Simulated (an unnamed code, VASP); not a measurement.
**Two plane-wave programs on KCl2**

File INCAR:

```
SYSTEM = KCl2
ALGO = Normal
EDIFF = 1E-6
EDIFFG = -0.01
ENCUT = 600
GGA = PE
IBRION = 2
ISIF = 3
ISMEAR = 0
LASPH = .True.
LCHARG = .False.
LREAL = .False.
LWAVE = .False.
NELM = 60
NSW = 100
PREC = Accurate
SIGMA = 0.1
```

File KPOINTS:

```
k-points
0
Gamma
  12 12 12
  0 0 0
```

File POSCAR:

```
KCl2
1.0
    2.7839420047      1.6073096658      3.5051552141
   -2.7839420047      1.6073096658      3.5051552141
    0.0000000000     -3.2146193316      3.5051552141
K Cl
1 2
Direct
    0.5000000000      0.5000000000      0.5000000000
    0.8139247173      0.8139247173      0.8139247173
    0.1860752827      0.1860752827      0.1860752827
```

Input for the unnamed code:

```yaml
crystal:
  lattice:
    - [2.7839420047, 1.6073096658, 3.5051552141]
    - [-2.7839420047, 1.6073096658, 3.5051552141]
    - [0.0, -3.2146193316, 3.5051552141]
  atoms:
    - { symbol: K, position: [0.5, 0.5, 0.5] }
    - { symbol: Cl, position: [0.8139247173, 0.8139247173, 0.8139247173] }
    - { symbol: Cl, position: [0.1860752827, 0.1860752827, 0.1860752827] }
basis:
  ecutwfc: 420
kpoints:
  mp_grid: { grid: [12, 12, 12] }
hamiltonian:
  xc: pbe
scf:
  occupations: { method: gaussian, width: 0.1 }
output:
  forces: true
  stress: true
  eigenvalues: true
  write_density: true
  write_potential: true
  elf: true
  volumetric_format: npy
relax:
  adjacent_minimum: "off"
  f_tol: 0.01
  max_steps: 80
  cell: { stress_tol: 0.05 }
```

Alike in both runs: task relaxation of cell and atoms; functional PBE; k mesh 12 × 12 × 12; occupations gaussian, width 0.1 eV; no spin polarisation.

|  | VASP | unnamed code |
| --- | --- | --- |
| version | VASP 6.6.1 | unnamed code |
| potentials or method | VASP PAW PBE potentials, release 64 (K_sv, Cl) | scalar-relativistic, plane waves, PAW |
| plane-wave cutoff (eV) | 600 | 420 |
| valence electrons in the cell | 23 | 23 |

|  | VASP | unnamed code | unnamed code less VASP |
| --- | --- | --- | --- |
| gap on the k mesh at the Fermi level, each at its own relaxed structure (eV) | none | none | - |
| relaxed volume (Å³/atom) | 31.33 | 31.19 | -0.144 |
| relaxed length of the cell vector where the two differ most in proportion (Å) | 4.760 | 4.749 | -0.0107 |

A gap of «none» marks a metal or a gap that the smearing closes.

Run times:

- unnamed code: 74 s of wall time on 1 thread of an Intel Xeon at 2.7 GHz, started by `dft run input.yaml --threads 1 --pin off --max-ram 2560MiB --backend cpu --events-out ev --progress --plain --runs-dir out`.

Each time is that of a single run on a shared host, so it is rough. The unnamed code's time covers its whole relaxation, of 4 steps. The unnamed code was a development build.
